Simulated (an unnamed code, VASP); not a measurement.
BiS in VASP and in the unnamed code

```
CELL_PARAMETERS angstrom
0.00000 3.19998 3.19998
3.19998 0.00000 3.19998
3.19998 3.19998 0.00000
ATOMIC_POSITIONS crystal
Bi 0.00000 0.00000 0.00000
S 0.25000 0.25000 0.25000
```

Alike in both runs: task single point; functional PBE; k mesh 9 × 9 × 9; no spin polarisation.

```csv
,VASP,unnamed code
version,VASP 6.6.1,unnamed code
potentials or method,"VASP PAW PBE potentials, release 64 (Bi_d, S)",PAW plane waves
plane-wave cutoff (eV),500,420
occupations,"fermi-dirac, width 0.1 eV",fermi-dirac
valence electrons in the cell,21,21
```

```csv
,VASP,unnamed code,unnamed code less VASP
pressure (GPa),2.7,2.7,+0.05
```

Neither program's run includes spin-orbit coupling.
